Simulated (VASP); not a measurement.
# Ag9Te2P2O8 (a cell with a defect) in VASP: notebook

Ag9Te2P2O8 (a cell with a defect) is run at these levels: PBE; tasks: single point.

Program: VASP 6.6.1. These are calculated values, not measurements. Logs are shortened: lines on timing, memory, paths and dates and some standing lists are left out, and cuts for length are marked.

## (1) The cell of the first run

The cell holds a defect, 21 atoms: a = 7.145 Å, b = 7.145 Å, c = 7.400 Å, α = 90.00°, β = 90.00°, γ = 90.00°.

## (2) Single point, PBE

INCAR

```
SYSTEM = Ag9Te2P2O8
ALGO = Normal ; EDIFF = 1E-6
ENCUT = 520 ; GGA = PE
GGA_COMPAT = .False. ; ISIF = 2
ISMEAR = -1 ; LASPH = .True.
LCHARG = .False. ; LREAL = .False.
LWAVE = .False. ; NBANDS = 100
NELECT = 170.0 ; NELM = 120
PREC = Accurate ; SIGMA = 0.05
```

KPOINTS

```
k-points
0
Gamma
  2 2 2
  0 0 0
```

POSCAR

```
Ag9Te2P2O8
1.0
    7.1448850000      0.0000000000      0.0000000000
    0.0000000000      7.1448850000      0.0000000000
    0.0000000000      0.0000000000      7.3996650000
Ag Te P O
9 2 2 8
Direct
    0.8276270367      0.6566095885      0.2603090816
    0.2192197635      0.7520205014      0.1781026574
    0.7220830006      0.2278833039      0.1444659995
    0.2062314509      0.2959599770      0.2487545044
    0.7414954894      0.7446026073      0.8352945708
    0.3125312724      0.7450504802      0.8077662975
    0.7254420470      0.3397815360      0.7772378885
    0.2378204828      0.2563792139      0.7650346333
    0.5319749723      0.0051785298      0.5796208342
    0.0199583338      0.4702245033     -0.0002432543
    0.4694547218      0.0168092279      0.9669086371
    0.4972508305      0.5005398967      0.4365467896
   -0.0065361444      0.0050805576      0.5253481070
    0.4759488781      0.2877303134      0.4077346745
    0.4869637510      0.6168748692      0.2558088778
    0.8200691824     -0.0610366717      0.4279923483
    0.1807866747     -0.0528909842      0.4382630835
   -0.0355918955      0.2088067198      0.5905132192
    0.0046886689      0.8946120196      0.7109240756
    0.6832440270      0.5249209749      0.5506735778
    0.3214327452      0.5154596610      0.5643904150
```

Potentials or basis: VASP PAW PBE potentials, release 64 (Ag, Te, P, O).

Run with:

```sh
cat potpaw_PBE.64/Ag/POTCAR potpaw_PBE.64/Te/POTCAR potpaw_PBE.64/P/POTCAR potpaw_PBE.64/O/POTCAR > POTCAR
mpirun -np 1 vasp_std > vasp.out
```

OUTCAR:

```text
SYSTEM = Ag9Te2P2O8
   EDIFF = 1E-6
   ENCUT = 520
   GGA = PE
   ISIF = 2
   ISMEAR = -1
   LASPH = .True.
   LREAL = .False.
   NELECT = 170.0
   NELM = 120
   PREC = Accurate

 ion  position               nearest neighbor table
   1  0.828  0.657  0.260-  16 2.37  15 2.45  20 2.56  10 2.72  12 2.92   2 2.94   5 3.27   3 3.27

   2  0.219  0.752  0.178-  15 2.22  17 2.39  10 2.80   6 2.82   1 2.94  11 3.04   4 3.30
   3  0.722  0.228  0.144-  14 2.66  11 2.69   7 2.83  10 2.95   1 3.27   4 3.58
   4  0.206  0.296  0.249-  14 2.26  10 2.59  12 2.90   2 3.30  11 3.44   3 3.58   8 3.60
   5  0.741  0.745  0.835-  19 2.35  20 2.66  11 2.92   7 2.93  10 3.05   9 3.05   6 3.07   1 3.27

   6  0.313  0.745  0.808-  21 2.44  11 2.53  19 2.55   2 2.82   9 2.96   5 3.07  10 3.20   8 3.55

   7  0.725  0.340  0.777-  20 2.16  18 2.39  10 2.83   3 2.83   5 2.93   9 3.12  12 3.21  11 3.26
                             8 3.54
   8  0.238  0.256  0.765-  18 2.37  21 2.45  10 2.79  11 2.81  13 3.07   9 3.09   7 3.54   6 3.55
                             4 3.60
   9  0.532  0.005  0.580-  16 2.39  14 2.42  17 2.75  11 2.90   6 2.96   5 3.05   8 3.09   7 3.12

  10  0.020  0.470  1.000-   4 2.59   1 2.72   8 2.79   2 2.80   7 2.83   3 2.95   5 3.05   6 3.20

  11  0.469  0.017  0.967-   6 2.53   3 2.69   8 2.81   9 2.90   5 2.92   2 3.04   7 3.26   4 3.44

  12  0.497  0.501  0.437-  14 1.54  21 1.58  15 1.58  20 1.58   4 2.90   1 2.92   7 3.21
  13  0.993  0.005  0.525-  16 1.51  17 1.54  18 1.55  19 1.59   8 3.07
  14  0.476  0.288  0.408-  12 1.54   4 2.26   9 2.42   3 2.66
  15  0.487  0.617  0.256-  12 1.58   2 2.22   1 2.45
  16  0.820  0.939  0.428-  13 1.51   1 2.37   9 2.39
  17  0.181  0.947  0.438-  13 1.54   2 2.39   9 2.75
  18  0.964  0.209  0.591-  13 1.55   8 2.37   7 2.39
  19  0.005  0.895  0.711-  13 1.59   5 2.35   6 2.55
  20  0.683  0.525  0.551-  12 1.58   7 2.16   1 2.56   5 2.66
  21  0.321  0.515  0.564-  12 1.58   6 2.44   8 2.45

  LATTYP: Found a simple tetragonal cell.
 ALAT       =     7.1448850000
 C/A-ratio  =     1.0356590764

  Lattice vectors:

 A1 = (   7.1448850000,   0.0000000000,   0.0000000000)
 A2 = (   0.0000000000,   7.1448850000,   0.0000000000)
 A3 = (   0.0000000000,   0.0000000000,   7.3996650000)

Analysis of symmetry for initial positions (statically):
=====================================================================
 Subroutine PRICEL returns:
 Original cell was already a primitive cell.

 Routine SETGRP: Setting up the symmetry group for a
 simple tetragonal supercell.

 Subroutine GETGRP returns: Found  1 space group operations
 (whereof  1 operations were pure point group operations)
 out of a pool of 16 trial point group operations.
[... 143 lines left out ...]
   ISYM   =      2    0-nonsym 1-usesym 2-fastsym
   POTIM  = 0.5000    time-step for ionic-motion
   TEBEG  =    0.0;   TEEND  =   0.0 temperature during run
   PSTRESS=    0.0 pullay stress
   NELECT =     170.0000    total number of electrons
   NUPDOWN=      -1.0000    fix difference up-down
   EMIN   =  10.00;   EMAX   =-10.00  energy-range for DOS
   EFERMI =   0.00;   METHOD = LEGACY
   ISMEAR =    -1;   SIGMA  =   0.05  broadening in eV -4-tet -1-fermi 0-gaus
   EFERMI_NEDOS =   21; number of points for ismear=-14 and -15
   IALGO  =     38    algorithm
   IMIX   =      4    mixing-type and parameters
     AMIX     =   0.40;   BMIX     =  1.00
     AMIX_MAG =   1.60;   BMIX_MAG =  1.00
  volume/ion in A,a.u.               =      17.99       121.39
  Fermi-wavevector in a.u.,A,eV,Ry     =   1.254557  2.370768 21.414379  1.573912
  Thomas-Fermi vector in A             =   2.388356
   LORBIT       =      0    0 simple, 1 ext, 2 COOP (PROOUT), +10 PAW based schemes
   GGA     = PE    functional components
   LHFCALC =     F    Hartree Fock is set to
   AEXX    =    0.0000 exact exchange contribution
   IVDW    =     0    specifies the selected vdW correction
   LEPSILON=     F    determine dielectric tensor
   LRPA    =     F    only Hartree local field effects (RPA)
 non-spin polarized calculation
  energy-cutoff  :      520.00
  volume of cell :      377.75
 maximum number of plane-waves:     10260
 NGX is ok and might be reduce to    54
   NGX = 27   NGY = 27   NGZ = 27

 number of electron     170.0000016 magnetization

 Free energy of the ion-electron system (eV)
  ---------------------------------------------------
  ext. energy  EPLUGINS =         0.00000000
  ---------------------------------------------------
  free energy    TOTEN  =       -92.68238110 eV

  energy without entropy =      -92.67920356  energy(sigma->0) =      -92.68079233

 E-fermi :   4.3848     XC(G=0):  -9.9815

 val. band max:        4.1626952629   @ k =   0.0000   0.5000   0.0000
 cond. band min:       4.5713629930   @ k =   0.0000   0.0000   0.0000
 fundamental gap:      0.4086677301
 Fermi energy:         4.3848462135

 k-point     1 :       0.0000    0.0000    0.0000
  band No.  band energies     occupation
      1     -17.0508      2.00000
      2     -16.7240      2.00000
      3     -14.8693      2.00000
      4     -14.5526      2.00000
      5     -14.4981      2.00000
      6     -14.2196      2.00000
[... 789 lines left out ...]
     96       9.4789      0.00000
     97       9.7645      0.00000
 [bands above 97 left out]

------------------------ aborting loop because EDIFF is reached ----------------------------------------

  FORCE on cell =-STRESS in cart. coord.  units (eV):
  Direction    XX          YY          ZZ          XY          YZ          ZX
  --------------------------------------------------------------------------------------
  -------------------------------------------------------------------------------------
  Total       12.5699976     16.4804670      9.6919516      1.4018841      4.3954210      2.7952159
  in kB       53.3142410     69.9000606     41.1073304      5.9459351     18.6426873     11.8555959
  external PRESSURE =      54.7738774 kB  Pullay stress =       0.0000000 kB

 VOLUME and BASIS-vectors are now :
 -----------------------------------------------------------------------------
  energy-cutoff  :      520.00
  volume of cell :      377.75
      direct lattice vectors                 reciprocal lattice vectors
     7.144885000  0.000000000  0.000000000     0.139960265  0.000000000  0.000000000
     0.000000000  7.144885000  0.000000000     0.000000000  0.139960265  0.000000000
     0.000000000  0.000000000  7.399665000     0.000000000  0.000000000  0.135141253

 POSITION                                       TOTAL-FORCE (eV/Angst)
 -----------------------------------------------------------------------------------
      5.91330      4.69140      1.92620         0.367628      0.267305     -0.141765
      1.56630      5.37310      1.31790        -0.688760      0.506044      0.207639
      5.15920      1.62820      1.06900         0.426381      0.286222      0.341093
      1.47350      2.11460      1.84070        -0.187908     -0.612922      0.351144
      5.29790      5.32010      6.18090         0.136588      0.427421     -0.068473
      2.23300      5.32330      5.97720        -0.729177     -1.046669     -1.404434
[... 13 lines left out ...]
      4.88170      3.75050      4.07480        -0.629672      1.256218     -1.648576
      2.29660      3.68290      4.17630        -0.095243      2.089952      0.400548
 -----------------------------------------------------------------------------------
    total drift:                               -0.001106      0.000054     -0.000182

  FREE ENERGIE OF THE ION-ELECTRON SYSTEM (eV)
  ---------------------------------------------------
  free  energy   TOTEN  =       -92.6823811045 eV

  energy  without entropy=      -92.6792035594  energy(sigma->0) =      -92.68079233
```

stdout:

```text
POSCAR found type information on POSCAR AgTeP O
 POSCAR found :  4 types and      21 ions
 scaLAPACK will be used
 -----------------------------------------------------------------------------
|                                                                             |
|                                                                             |
|     You have a (more or less) 'large supercell' and for larger cells it     |
|     might be more efficient to use real-space projection operators.         |
|     Therefore, try LREAL= Auto in the INCAR file.                           |
|     Mind: For very accurate calculation, you might also keep the            |
|     reciprocal projection scheme (i.e. LREAL=.FALSE.).                      |
|                                                                             |
 -----------------------------------------------------------------------------

 LDA part: xc-table for (Slater+PW92), standard interpolation
 POSCAR, INCAR and KPOINTS ok, starting setup
 FFT: planning ... GRIDC
 FFT: planning ... GRID_SOFT
 FFT: planning ... GRID
 WAVECAR not read
 entering main loop
 the old and the new charge density differ
 old charge density:   169.00000 new  170.00000
    0.359E+01
```

Wall time 20 min (1 thread of Intel Xeon 8259CL, shared host); peak memory 0.55 GiB.

Results:

| Property | Result |
| --- | --- |
| Free energy | -92.6824 eV |
| Largest force | 4.249 eV/Å |

Forces in eV/Å, atoms in the order of the input:
```
Ag   0.368  0.267 -0.142
Ag  -0.689  0.506  0.208
Ag   0.426  0.286  0.341
Ag  -0.188 -0.613  0.351
Ag   0.137  0.427 -0.068
Ag  -0.729 -1.047 -1.404
Ag  -0.099 -0.657  0.521
Ag   0.458 -0.123 -0.190
Ag  -0.060  0.141  0.213
Te  -0.686  0.341  0.046
Te   0.384  0.790  0.078
P   -0.783 -0.100  2.262
P    0.953 -1.238  3.952
O    1.069 -2.185 -2.231
O    1.000 -0.684  1.634
O   -1.929 -0.459 -2.172
O    0.547  0.959 -1.683
O    0.751  0.889 -1.132
O   -0.207 -0.850  0.665
O   -0.630  1.256 -1.649
O   -0.095  2.090  0.401
```

Caveat: the k points lie up to 0.44 Å⁻¹ apart; the cell carries a net charge on a neutralising background, which shifts energy and pressure; the cell is charged against a uniform background, so pressure and absolute levels hang on convention; spin-orbit coupling is left out, which moves the levels of the heavy elements.

## (3) Single point, PBE

INCAR

```
PREC = Accurate ; ENCUT = 520
EDIFF = 1E-6 ; ISMEAR = -1
SIGMA = 0.05 ; LREAL = False
LASPH = True ; NELM = 120
ALGO = Normal ; ISIF = 2
LWAVE = False ; LCHARG = False
GGA = PE ; NBANDS = 100
NELECT = 170.0 ; GGA_COMPAT = False
```

KPOINTS

```
Automatic mesh
0
Gamma
  2 2 2
```

POSCAR

```
Ag9Te2P2O8
1.0
    7.1448850000      0.0000000000      0.0000000000
    0.0000000000      7.1448850000      0.0000000000
    0.0000000000      0.0000000000      7.3996650000
Ag Te P O
9 2 2 8
Direct
    0.8032039704      0.7210472947      0.2754989584
    0.1800028972      0.8502166235      0.1934006472
    0.7847572074      0.2702492762      0.2678499635
    0.1458945805      0.2437128099      0.2330646050
    0.6838598522      0.7373246735      0.8632282678
    0.3018103161      0.7183740536      0.8247265248
    0.6237609143      0.2809842286      0.7961306356
    0.2625794537      0.2707811252      0.7738323289
    0.4621487960     -0.0221277179      0.5808235913
   -0.0102450914      0.4969569139     -0.0020406329
    0.4580339642      0.0001959444      1.0105457477
    0.4736675258      0.4992102742      0.4364386766
   -0.0567678836     -0.0078097828      0.5869725184
    0.5056484464      0.3357366844      0.3008919998
    0.4452695880      0.7086608112      0.3494212238
    0.7897257968     -0.0812889221      0.4643048030
    0.1223672599     -0.0709318624      0.4674806224
   -0.0795814068      0.2008429807      0.6243796172
   -0.0353679590      0.8823515004      0.7660346786
    0.6416478362      0.4962431166      0.5705123137
    0.2858408498      0.4832967920      0.5646336692
```

Potentials or basis: VASP PAW PBE potentials, release 64 (Ag, Te, P, O).

Run with:

```sh
cat potpaw_PBE.64/Ag/POTCAR potpaw_PBE.64/Te/POTCAR potpaw_PBE.64/P/POTCAR potpaw_PBE.64/O/POTCAR > POTCAR
mpirun -np 1 vasp_std > vasp.out
```

Run time: 19 min. Hardware: 1 thread of Intel Xeon 8259CL, shared host; peak memory 0.55 GiB.

Results (log left out):

```yaml
Free_energy: -92.1025 eV
Largest_force: 3.873 eV/Å
```

Forces on the atoms (eV/Å):
```
Ag   0.396 -1.799 -2.080
Ag  -0.528 -0.779 -0.349
Ag   1.109 -0.085 -0.296
Ag   0.794 -0.048  0.013
Ag   0.685 -0.291 -0.148
Ag  -0.856 -0.471 -0.413
Ag   1.241 -0.002  0.050
Ag  -0.912 -0.492  0.263
Ag  -0.060 -0.328 -0.211
Te  -0.611  0.108  0.799
Te   0.551  1.053 -0.699
P   -1.735  2.819  2.011
P    2.688 -1.161  0.362
O   -2.471  0.534  0.136
O    1.034 -2.611  0.435
O   -2.942  1.272  0.571
O    0.370  1.641  1.309
O    0.252  0.564 -0.204
O   -0.285 -0.197  0.174
O    0.315  0.485 -0.187
O    0.968 -0.211 -1.536
```

Levels at points of the mesh, in eV from the Fermi level:
| k point | band 81 | band 82 | band 83 | band 84 | band 85 | band 86 | band 87 | band 88 | band 89 | band 90 |
| --- | --- | --- | --- | --- | --- | --- | --- | --- | --- | --- |
| (0.00, 0.00, 0.00) | -0.94 | -0.84 | -0.74 | -0.63 | -0.31 | 0.18 | 1.41 | 1.84 | 2.36 | 2.71 |
| (0.50, 0.00, 0.00) | -1.18 | -1.05 | -0.84 | -0.69 | -0.68 | 1.18 | 1.65 | 2.43 | 2.82 | 3.04 |
| (0.00, 0.50, 0.00) | -1.07 | -0.91 | -0.67 | -0.54 | -0.46 | 1.20 | 1.71 | 2.38 | 2.92 | 3.42 |
| (0.50, 0.50, 0.00) | -1.03 | -0.92 | -0.75 | -0.46 | -0.20 | 1.59 | 1.78 | 2.17 | 2.25 | 2.56 |
| (0.00, 0.00, 0.50) | -1.15 | -0.89 | -0.76 | -0.54 | -0.33 | 0.75 | 1.87 | 2.07 | 2.47 | 2.70 |
| (0.50, 0.00, 0.50) | -1.09 | -0.95 | -0.91 | -0.65 | -0.49 | 1.61 | 1.84 | 2.54 | 2.61 | 3.06 |
| (0.00, 0.50, 0.50) | -1.11 | -0.98 | -0.93 | -0.72 | -0.63 | 1.55 | 1.88 | 1.97 | 2.50 | 3.19 |
| (0.50, 0.50, 0.50) | -0.92 | -0.81 | -0.73 | -0.65 | -0.28 | 1.25 | 1.39 | 1.73 | 1.84 | 2.56 |

Caveat: the k points lie up to 0.44 Å⁻¹ apart; the cell carries a net charge on a neutralising background, which shifts energy and pressure; the cell is charged against a uniform background, so pressure and absolute levels hang on convention; the atoms stand as in a frame of molecular dynamics; spin-orbit coupling is left out, which moves the levels of the heavy elements.
